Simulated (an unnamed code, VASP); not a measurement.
## Te3W: VASP beside the unnamed code

```
CELL_PARAMETERS angstrom
-2.52942 2.52942 3.58499
2.52942 -2.52942 3.58499
2.52942 2.52942 -3.58499
ATOMIC_POSITIONS crystal
Te 0.50000 0.50000 0.00000
Te 0.25000 0.75000 0.50000
Te 0.75000 0.25000 0.50000
W 0.00000 0.00000 0.00000
```

Alike in both runs: functional PBE; k mesh 6 × 6 × 6; occupations gaussian, width 0.1 eV; no spin polarisation.

The unnamed code relaxed the structure, and its values are those at the end. VASP's run is a single point on that final structure, the one shown.

|  | VASP | unnamed code |
| --- | --- | --- |
| version | VASP 6.6.1 | unnamed code |
| potentials or method | VASP PAW PBE potentials, release 64 (Te, W_sv) | scalar-relativistic, plane waves, PAW |
| plane-wave cutoff (eV) | 500 | 420 |
| valence electrons in the cell | 32 | 62 |

```csv
,VASP,unnamed code,unnamed code less VASP
gap on the k mesh at the Fermi level (eV),none,none,-
pressure (GPa),-0.1,0.0,+0.07
```

A gap of «none» marks a metal or a gap that the smearing closes. The functional is the same, so the differences come from potentials, cutoffs and numerics. VASP's potentials hold 32 valence electrons a cell and the unnamed code's 62, so a difference there can come from the potentials and not from the codes.

Spin-orbit coupling is off throughout.

How long it took:

- unnamed code: 72 s of wall time on 1 thread of an Arm Neoverse V2, started by `dft run input.yaml --threads 1 --pin off --max-ram 2560MiB --backend cpu --events-out ev --progress --plain --runs-dir out`.

Each time is that of a single run on a host shared with other jobs, which can slow it. The unnamed code's time covers its whole relaxation, of 11 steps. The unnamed code was a development build. These times show the scale of the cost.
